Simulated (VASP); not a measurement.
# Hf3MoSeS (an interface model) in VASP: single point with LDA

Aim: the single point of Hf3MoSeS (an interface model) with LDA.

All numbers are computed with VASP 6.6.1; they aren't measurements. Logs are shortened: lines on timing, memory, paths and dates and some standing lists are left out, and cuts for length are marked.

## (1) The cell of the first run

The cell holds layers of an interface, 6 atoms: a = 3.181 Å, b = 3.181 Å, c = 24.828 Å, α = 90.00°, β = 90.00°, γ = 120.00°.

## (2) Single point, LDA

INCAR reads:

```
SYSTEM = Hf3MoSeS
  PREC = Accurate
  ENCUT = 400
  EDIFF = 1E-6
  ISMEAR = 1
  SIGMA = 0.1
  LREAL = .False.
  LASPH = .True.
  NELM = 120
  ALGO = Normal
  ISIF = 2
  LWAVE = .False.
  LCHARG = .False.
  LDIPOL = .True.
  IDIPOL = 3
  DIPOL = 0.5 0.5 0.510
  NBANDS = 37
  GGA_COMPAT = .False.
  NELMDL = -8
```

KPOINTS reads:

```
Automatic mesh
0
Gamma
  8 8 1
  0 0 0
```

POSCAR reads:

```
Hf3MoSeS
1.0
    3.1813145224      0.0000000000      0.0000000000
   -1.5906572612      2.7550991938      0.0000000000
    0.0000000000      0.0000000000     24.8279726348
Hf S Mo Se
3 1 1 1
Direct
    0.6666666667      0.3333333333      0.2819400562
    0.3333333333      0.6666666667      0.3755193457
    0.6666666667      0.3333333333      0.4738541491
    0.6666666667      0.3333333333      0.5781324447
    0.0000000000      1.0000000000      0.6411604582
    0.6666666667      0.3333333333      0.7092353814
```

Potentials or basis: VASP PAW LDA potentials, release 64 (Hf_pv, S, Mo_sv, Se).

On the command line:

```sh
$ cat potpaw_LDA.64/Hf_pv/POTCAR potpaw_LDA.64/S/POTCAR potpaw_LDA.64/Mo_sv/POTCAR potpaw_LDA.64/Se/POTCAR > POTCAR
$ mpirun -np 1 vasp_std > vasp.out
```

OUTCAR:

```text
SYSTEM = Hf3MoSeS
   PREC = Accurate
   ENCUT = 400
   EDIFF = 1E-6
   ISMEAR = 1
   LREAL = .False.
   LASPH = .True.
   NELM = 120
   ISIF = 2
   NELMDL = -8

 ion  position               nearest neighbor table
   1  0.667  0.333  0.282-   2 2.96   2 2.96   2 2.96
   2  0.333  0.667  0.376-   1 2.96   1 2.96   1 2.96   3 3.06   3 3.06   3 3.06
   3  0.667  0.333  0.474-   4 2.59   2 3.06   2 3.06   2 3.06
   4  0.667  0.333  0.578-   5 2.41   5 2.41   5 2.41   3 2.59
   5  0.000  0.000  0.641-   4 2.41   4 2.41   4 2.41   6 2.50   6 2.50   6 2.50
   6  0.667  0.333  0.709-   5 2.50   5 2.50   5 2.50

  LATTYP: Found a hexagonal cell.
 ALAT       =     3.1813145224
 C/A-ratio  =     7.8043124815

  Lattice vectors:

 A1 = (   3.1813145224,   0.0000000000,   0.0000000000)
 A2 = (  -1.5906572612,   2.7550991938,   0.0000000000)
 A3 = (   0.0000000000,   0.0000000000,  24.8279726348)

Analysis of symmetry for initial positions (statically):
=====================================================================
 Subroutine PRICEL returns:
 Original cell was already a primitive cell.

 Routine SETGRP: Setting up the symmetry group for a
 hexagonal supercell.

 Subroutine GETGRP returns: Found  6 space group operations
 (whereof  6 operations were pure point group operations)
 out of a pool of 24 trial point group operations.

The static configuration has the point symmetry C_3v.

Analysis of symmetry for dynamics (positions and initial velocities):
=====================================================================
 Subroutine PRICEL returns:
 Original cell was already a primitive cell.

 Routine SETGRP: Setting up the symmetry group for a
 hexagonal supercell.

 Subroutine GETGRP returns: Found  6 space group operations
 (whereof  6 operations were pure point group operations)
 out of a pool of 24 trial point group operations.

The dynamic configuration has the point symmetry C_3v.

 Subroutine INISYM returns: Found  6 space group operations
 (whereof  6 operations are pure point group operations),
 and found     1 'primitive' translations

----------------------------------------------------------------------------------------

                                     Primitive cell

  volume of cell :     217.6131

  direct lattice vectors                    reciprocal lattice vectors
     3.181314522  0.000000000  0.000000000     0.314335471  0.181481669  0.000000000
    -1.590657261  2.755099194  0.000000000     0.000000000  0.362963338  0.000000000
     0.000000000  0.000000000 24.827972635     0.000000000  0.000000000  0.040277151

  length of vectors
     3.181314522  3.181314522 24.827972635     0.362963338  0.362963338  0.040277151

  position of ions in fractional coordinates (direct lattice)
     0.666666667  0.333333333  0.281940056
     0.333333333  0.666666667  0.375519346
     0.666666667  0.333333333  0.473854149
     0.666666667  0.333333333  0.578132445
     0.000000000  0.000000000  0.641160458
     0.666666667  0.333333333  0.709235381

  ion indices of the primitive-cell ions
   primitive index   ion index
                 1           1
                 2           2
                 3           3
                 4           4
                 5           5
                 6           6

----------------------------------------------------------------------------------------

 KPOINTS: Automatic mesh

Automatic generation of k-mesh.
 Grid dimensions read from file:
 generate k-points for:    8    8    1

 Generating k-lattice:

  Cartesian coordinates                     Fractional coordinates (reciprocal lattice)
     0.039291934  0.022685209  0.000000000     0.125000000  0.000000000  0.000000000
     0.000000000  0.045370417  0.000000000     0.000000000  0.125000000  0.000000000
     0.000000000  0.000000000  0.040277151     0.000000000  0.000000000  1.000000000

  Length of vectors
     0.045370417  0.045370417  0.040277151

  Shift w.r.t. Gamma in fractional coordinates (k-lattice)
     0.000000000  0.000000000  0.000000000

 Subroutine IBZKPT returns following result:
 ===========================================

 Found     10 irreducible k-points:

 Following reciprocal coordinates:
            Coordinates               Weight
  0.000000  0.000000  0.000000      1.000000
  0.125000  0.000000  0.000000      6.000000
  0.250000  0.000000  0.000000      6.000000
  0.375000  0.000000  0.000000      6.000000
  0.500000  0.000000  0.000000      3.000000
  0.125000  0.125000  0.000000      6.000000
  0.250000  0.125000  0.000000     12.000000
  0.375000  0.125000  0.000000     12.000000
  0.250000  0.250000  0.000000      6.000000
  0.375000  0.250000  0.000000      6.000000
   k-points           NKPTS =     10   k-points in BZ     NKDIM =     10   number of bands    NBANDS=     37
   number of dos      NEDOS =    301   number of ions     NIONS =      6
   total plane-waves  NPLWV =  93312
   dimension x,y,z NGX =    24 NGY =   24 NGZ =  162
   dimension x,y,z NGXF=    48 NGYF=   48 NGZF=  324
   ions per type =               3   1   1   1
   NGX,Y,Z   is equivalent  to a cutoff of  12.54, 12.54, 10.85 a.u.
   NGXF,Y,Z  is equivalent  to a cutoff of  25.08, 25.08, 21.69 a.u.
 SYSTEM =  Hf3MoSeS
   PREC   = accura    normal or accurate (medium, high low for compatibility)
   ISTART =      0    job   : 0-new  1-cont  2-samecut
   ICHARG =      2    charge: 1-file 2-atom 10-const
   ISPIN  =      1    spin polarized calculation?
   LNONCOLLINEAR =      F non collinear calculations
   LSORBIT =      F    spin-orbit coupling
   LASPH  =      T    aspherical Exc in radial PAW
   ENCUT  =  400.0 eV  29.40 Ry    5.42 a.u.   5.19  5.19 40.49*2*pi/ulx,y,z
   NELM   =    120;   NELMIN=  2; NELMDL= -8     # of ELM steps
   EDIFF  = 0.1E-05   stopping-criterion for ELM
   LREAL  =      F    real-space projection
   EDIFFG = 0.1E-04   stopping-criterion for IOM
   NSW    =      0    number of steps for IOM
   IBRION =     -1    ionic relax: 0-MD 1-quasi-New 2-CG
   NFREE  =      0    steps in history (QN), initial steepest desc. (CG)
   ISIF   =      2    stress and relaxation
   ISYM   =      2    0-nonsym 1-usesym 2-fastsym
   POTIM  = 0.5000    time-step for ionic-motion
   TEBEG  =    0.0;   TEEND  =   0.0 temperature during run
   PSTRESS=    0.0 pullay stress
   NELECT =      56.0000    total number of electrons
   NUPDOWN=      -1.0000    fix difference up-down
   EMIN   =  10.00;   EMAX   =-10.00  energy-range for DOS
   EFERMI =   0.00;   METHOD = LEGACY
   ISMEAR =     1;   SIGMA  =   0.10  broadening in eV -4-tet -1-fermi 0-gaus
   EFERMI_NEDOS =   21; number of points for ismear=-14 and -15
   IALGO  =     38    algorithm
   IMIX   =      4    mixing-type and parameters
     AMIX     =   0.40;   BMIX     =  1.00
     AMIX_MAG =   1.60;   BMIX_MAG =  1.00
  volume/ion in A,a.u.               =      36.27       244.75
  Fermi-wavevector in a.u.,A,eV,Ry     =   1.041300  1.967771 14.752870  1.084305
  Thomas-Fermi vector in A             =   2.175914
   LORBIT       =      0    0 simple, 1 ext, 2 COOP (PROOUT), +10 PAW based schemes
   GGA     = CA    functional components
   LHFCALC =     F    Hartree Fock is set to
   AEXX    =    0.0000 exact exchange contribution
   IVDW    =     0    specifies the selected vdW correction
   LEPSILON=     F    determine dielectric tensor
   LRPA    =     F    only Hartree local field effects (RPA)
 non-spin polarized calculation
 Methfessel and Paxton  Order N= 1 SIGMA  =   0.10
  energy-cutoff  :      400.00
  volume of cell :      217.61
 maximum number of plane-waves:      3981
 NGX is ok and might be reduce to    24
   NGX = 11   NGY = 11   NGZ = 81

 dipolmoment           0.000000      0.000000      0.012709 electrons x Angstroem

 number of electron      55.9999996 magnetization

 dipolmoment           0.000000      0.000000     -0.014303 electrons x Angstroem

 Free energy of the ion-electron system (eV)
  ---------------------------------------------------
  ext. energy  EPLUGINS =         0.00000000
  ---------------------------------------------------
  free energy    TOTEN  =       -54.21544152 eV

  energy without entropy =      -54.21296019  energy(sigma->0) =      -54.21461441

 E-fermi :   1.5742     XC(G=0):  -6.8677

 val. band max:        1.5692466518   @ k =   0.0000   0.0000   0.0000
 cond. band min:       1.5823481450   @ k =   0.2500   0.0000   0.0000
 fundamental gap:      0.0131014932
 Fermi energy:         1.5742050011

 k-point     1 :       0.0000    0.0000    0.0000
  band No.  band energies     occupation
      1     -60.0135      2.00000
      2     -34.4042      2.00000
      3     -34.1523      2.00000
      4     -34.1523      2.00000
      5     -29.1906      2.00000
      6     -28.9479      2.00000
[... 29 lines left out ...]
     36       3.3949     -0.00000
     37       3.6772      0.00000

 k-point     2 :       0.1250    0.0000    0.0000
  band No.  band energies     occupation
      1     -60.0077      2.00000
      2     -34.3923      2.00000
      3     -34.2100      2.00000
      4     -34.1654      2.00000
      5     -29.1601      2.00000
      6     -28.9468      2.00000
[... 29 lines left out ...]
     36       3.6051      0.00000
     37       3.6825      0.00000

 k-point     3 :       0.2500    0.0000    0.0000
  band No.  band energies     occupation
      1     -59.9938      2.00000
      2     -34.3637      2.00000
      3     -34.3475      2.00000
      4     -34.1970      2.00000
      5     -29.0935      2.00000
      6     -28.9597      2.00000
[... 29 lines left out ...]
     36       3.8497      0.00000
     37       4.2554      0.00000

 k-point     4 :       0.3750    0.0000    0.0000
  band No.  band energies     occupation
      1     -59.9798      2.00000
      2     -34.4820      2.00000
      3     -34.3349      2.00000
      4     -34.2284      2.00000
      5     -29.1235      2.00000
      6     -29.0418      2.00000
[... 29 lines left out ...]
     36       4.0280      0.00000
     37       4.8129      0.00000

 k-point     5 :       0.5000    0.0000    0.0000
  band No.  band energies     occupation
      1     -59.9740      2.00000
      2     -34.5367      2.00000
      3     -34.3229      2.00000
      4     -34.2413      2.00000
      5     -29.1957      2.00000
      6     -29.0832      2.00000
[... 29 lines left out ...]
     36       4.2781      0.00000
     37       4.9155      0.00000

 k-point     6 :       0.1250    0.1250    0.0000
  band No.  band energies     occupation
      1     -59.9979      2.00000
      2     -34.3721      2.00000
      3     -34.3013      2.00000
      4     -34.1942      2.00000
      5     -29.1101      2.00000
      6     -28.9503      2.00000
[... 29 lines left out ...]
     36       3.7128      0.00000
     37       3.9173      0.00000

 k-point     7 :       0.2500    0.1250    0.0000
  band No.  band energies     occupation
      1     -59.9839      2.00000
      2     -34.4231      2.00000
      3     -34.3433      2.00000
      4     -34.2396      2.00000
      5     -29.0720      2.00000
      6     -28.9959      2.00000
[... 29 lines left out ...]
     36       3.9873      0.00000
     37       4.3885      0.00000

 k-point     8 :       0.3750    0.1250    0.0000
  band No.  band energies     occupation
      1     -59.9740      2.00000
      2     -34.5071      2.00000
      3     -34.3230      2.00000
      4     -34.2723      2.00000
      5     -29.1494      2.00000
      6     -29.0501      2.00000
[... 29 lines left out ...]
     36       4.3400      0.00000
     37       4.5611      0.00000

 k-point     9 :       0.2500    0.2500    0.0000
  band No.  band energies     occupation
      1     -59.9740      2.00000
      2     -34.4661      2.00000
      3     -34.3230      2.00000
      4     -34.3145      2.00000
      5     -29.0871      2.00000
      6     -29.0109      2.00000
[... 29 lines left out ...]
     36       3.8557      0.00000
     37       4.6765      0.00000

 k-point    10 :       0.3750    0.2500    0.0000
  band No.  band energies     occupation
      1     -59.9699      2.00000
      2     -34.4704      2.00000
      3     -34.3588      2.00000
      4     -34.3146      2.00000
      5     -29.0848      2.00000
      6     -29.0164      2.00000
[... 29 lines left out ...]
     36       4.3148      0.00000
     37       4.8583      0.00000

------------------------ aborting loop because EDIFF is reached ----------------------------------------

 vacuum level on the upper side and lower side of the slab       (xc-potential included)        -0.152         0.136

  FORCE on cell =-STRESS in cart. coord.  units (eV):
  Direction    XX          YY          ZZ          XY          YZ          ZX
  --------------------------------------------------------------------------------------
  -------------------------------------------------------------------------------------
  Total       -3.7232554     -3.7232554      0.0344169      0.0000000     -0.0000000     -0.0000000
  in kB      -27.4124784    -27.4124784      0.2533942      0.0000000     -0.0000000     -0.0000000
  external PRESSURE =     -18.1905208 kB  Pullay stress =       0.0000000 kB

 VOLUME and BASIS-vectors are now :
 -----------------------------------------------------------------------------
  energy-cutoff  :      400.00
  volume of cell :      217.61
      direct lattice vectors                 reciprocal lattice vectors
     3.181314522  0.000000000  0.000000000     0.314335471  0.181481669  0.000000000
    -1.590657261  2.755099194  0.000000000     0.000000000  0.362963338  0.000000000
     0.000000000  0.000000000 24.827972635     0.000000000  0.000000000  0.040277151

 POSITION                                       TOTAL-FORCE (eV/Angst)
 -----------------------------------------------------------------------------------
      1.59066      0.91837      7.00000         0.000000      0.000000      0.016132
     -0.00000      1.83673      9.32338         0.000000      0.000000     -0.016672
      1.59066      0.91837     11.76484         0.000000      0.000000     -0.017456
      1.59066      0.91837     14.35386        -0.000000      0.000000      0.004370
      0.00000      0.00000     15.91871         0.000000      0.000000     -0.066943
      1.59066      0.91837     17.60888        -0.000000     -0.000000      0.080569
 -----------------------------------------------------------------------------------
    total drift:                               -0.000000      0.000000      0.000466

  FREE ENERGIE OF THE ION-ELECTRON SYSTEM (eV)
  ---------------------------------------------------
  free  energy   TOTEN  =       -54.2154415200 eV

  energy  without entropy=      -54.2129601935  energy(sigma->0) =      -54.21461441

 vacuum level on the upper side and lower side of the slab         5.891         6.186
```

Run time: 7.9 min. Hardware: 1 thread of Intel Xeon (Emerald Rapids), shared host; peak memory 0.28 GiB.

Results:

```
Free energy            : -54.2154 eV
Largest force          : 0.081 eV/Å
Band gap on the k mesh : zero (bands 28 and 29 overlap by 1.27 eV)
```

Forces in eV/Å, atoms in the order of the input:
```
Hf   0.000  0.000  0.016
Hf   0.000  0.000 -0.017
Hf   0.000  0.000 -0.017
S    0.000  0.000  0.004
Mo   0.000  0.000 -0.067
Se   0.000  0.000  0.081
```

Caveat: spin-orbit coupling is left out, which moves the levels of the heavy elements.
